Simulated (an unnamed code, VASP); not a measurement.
## Two plane-wave programs on Co

The input INCAR:

```
  PREC = Accurate
  ENCUT = 690
  EDIFF = 1E-6
  ISMEAR = 0
  SIGMA = 0.017
  LREAL = False
  LASPH = True
  NELM = 200
  ALGO = Normal
  ISIF = 2
  LWAVE = False
  LCHARG = False
  ISPIN = 2
  MAGMOM = 2 2 2 2
  LORBIT = 11
  LMAXMIX = 4
  GGA = PE
  NBANDS = 46
  GGA_COMPAT = False
```

The input KPOINTS:

```
regular mesh
0
Gamma
  12 12 4
```

File POSCAR:

```
Co
1.0
    2.4705617809      0.0000000000      0.0000000000
   -1.2352808905      2.1395692639      0.0000000000
    0.0000000000      0.0000000000      8.0882338000
Co
4
Direct
    0.6666666667      0.3333333333      0.7500000000
    0.0000000000      0.0000000000      0.5000000000
    0.3333333333      0.6666666667      0.2500000000
    0.0000000000      0.0000000000      0.0000000000
```

input.yaml

```yaml
crystal:
  lattice:
    - [2.4705617809, 0.0, 0.0]
    - [-1.2352808905, 2.1395692639, 0.0]
    - [0.0, 0.0, 8.0882338]
  atoms:
    - { symbol: Co, position: [0.6666666667, 0.3333333333, 0.75], spin: 2.0 }
    - { symbol: Co, position: [0.0, 0.0, 0.5], spin: 2.0 }
    - { symbol: Co, position: [0.3333333333, 0.6666666667, 0.25], spin: 2.0 }
    - { symbol: Co, position: [0.0, 0.0, 0.0], spin: 2.0 }
hamiltonian:
  xc: pbe
  pseudopotentials: { kind: paw }
magnetization:
  spin_polarized: true
kpoints:
  mp_grid: { grid: [12, 12, 4] }
scf:
  occupations: { method: gaussian, width: 0.017 }
output:
  forces: true
  stress: true
  eigenvalues: true
  write_density: true
  write_potential: true
  elf: true
  volumetric_format: npy
```

Alike in both runs: task single point; functional PBE; k mesh 12 × 12 × 4; occupations gaussian, width 0.017 eV; collinear spin.

|  | VASP | unnamed code |
| --- | --- | --- |
| version | VASP 6.6.1 | unnamed code |
| potentials or method | VASP PAW PBE potentials, release 64 (Co_sv) | unnamed-code PAW |
| plane-wave cutoff (eV) | 690 | 420 |
| valence electrons in the cell | 68 | 68 |

|  | VASP | unnamed code | unnamed code less VASP |
| --- | --- | --- | --- |
| gap on the k mesh at the Fermi level (eV) | none | none | - |
| pressure (GPa) | 3.3 | 4.7 | +1.38 |
| traceless stress, the component that is largest in VASP (GPa) | -3.14 | -3.14 | +0.001 |
| net moment per atom (μB) | 1.65 | 1.65 | +0.001 |
| size of the moment on the site where the two differ most (μB) | 1.70 | 1.71 | +0.009 |

Site moments also hang on the region over which each program counts them. A gap of «none» marks a metal or a gap that the smearing closes.

How long it took:

|  | VASP | unnamed code |
| --- | --- | --- |
| wall time | not given | 4.4 s |
| run on | 1 core | 2 threads |
| processor | AMD EPYC 9R45 (Zen 5) | AMD EPYC 9R45 (Zen 5) |
| launch command | `mpirun -np 1 vasp_std > vasp.out` | `dft run input.yaml --threads 2 --pin off --max-ram 5632MiB --backend cpu --events-out ev --progress --plain --runs-dir out` |

Each time is that of a single run on a host shared with other jobs, which can slow it. A run may also have computed things that aren't shown. The unnamed code was a development build. These times show the scale of the cost.
